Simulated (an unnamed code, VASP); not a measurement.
# Two plane-wave programs on WSe2

INCAR

```
PREC = Accurate ; ENCUT = 520
EDIFF = 1E-6 ; ISMEAR = 0
SIGMA = 0.05 ; LREAL = False
LASPH = True ; NELM = 100
ALGO = Normal ; ISIF = 2
LWAVE = False ; LCHARG = False
GGA = PS ; NBANDS = 20
```

KPOINTS

```
regular mesh
0
Gamma
  12 12 2
```

POSCAR

```
WSe2
1.0
    3.3179375931      0.0000000000      0.0000000000
   -1.6589687966      3.0458233384      0.0000000000
    0.0000000000      0.0000000000     16.6581424200
W Se
1 2
Direct
    0.0000000000      0.0000000000      0.0000000000
    0.3333333333      0.6666666667      0.0997865200
    0.3333333333      0.6666666667      0.9002134800
```

Input for the unnamed code:

```yaml
crystal:
  lattice:
    - [3.3179375931, 0.0, 0.0]
    - [-1.6589687966, 3.0458233384, 0.0]
    - [0.0, 0.0, 16.65814242]
  atoms:
    - { symbol: W, position: [0.0, 0.0, 0.0] }
    - { symbol: Se, position: [0.3333333333, 0.6666666667, 0.09978652] }
    - { symbol: Se, position: [0.3333333333, 0.6666666667, 0.90021348] }
basis:
  ecutwfc: 420
kpoints:
  mp_grid: { grid: [12, 12, 2] }
hamiltonian:
  xc: pbesol
scf:
  occupations: { method: gaussian, width: 0.05 }
output:
  forces: true
  stress: true
  eigenvalues: true
  write_density: true
  write_potential: true
  elf: true
  volumetric_format: npy
```

Change from the starting cell: strain +0.0600 x Voigt [0, 1, 0, 0, 0, 0], atoms carried along.

Alike in both runs: task single point; functional PBEsol; k mesh 12 × 12 × 2; occupations gaussian, width 0.05 eV; no spin polarisation.

|  | VASP | unnamed code |
| --- | --- | --- |
| version | VASP 6.6.1 | unnamed code |
| potentials or method | VASP PAW PBE potentials, release 64 (W_sv, Se) | scalar-relativistic, plane waves, PAW |
| plane-wave cutoff (eV) | 520 | 420 |
| valence electrons in the cell | 26 | 46 |

The unnamed code gave:

| Item | Value |
| --- | --- |
| gap on the k mesh at the Fermi level (eV) | 1.25 |
| least direct gap on the mesh (eV) | 1.25 |
| rms of the force components (eV/Å) | 0.341 |

**Question.** Which values does VASP return?

**Answer.** gap on the k mesh at the Fermi level (eV): 1.25; least direct gap on the mesh (eV): 1.25; rms of the force components (eV/Å): 0.321.

VASP's potentials were made for PBE, not for PBEsol. Atom by atom the forces differ by 0.022 eV/Å (rms over components). VASP's potentials hold 26 valence electrons a cell and the unnamed code's 46, so a difference there can come from the potentials and not from the codes. The unnamed code's warnings: xc potential rough in thin density.

Neither program's run includes spin-orbit coupling.

Time and hardware:

|  | unnamed code | VASP |
| --- | --- | --- |
| wall time | 80 s | not given |
| run on | 1 thread | 1 core |
| processor | Intel Xeon at 2.5 GHz (Skylake/Cascade Lake) | AMD EPYC 7R43 (Zen 3) |
| launch command | `dft run input.yaml --threads 1 --pin off --max-ram 2560MiB --backend cpu --events-out ev --progress --plain --runs-dir out` | `mpirun -np 1 vasp_std > vasp.out` |

Each run was timed once on a host shared with other jobs, which can slow it. A run may also have computed things that aren't shown. The unnamed code was a development build. These times show the scale of the cost.
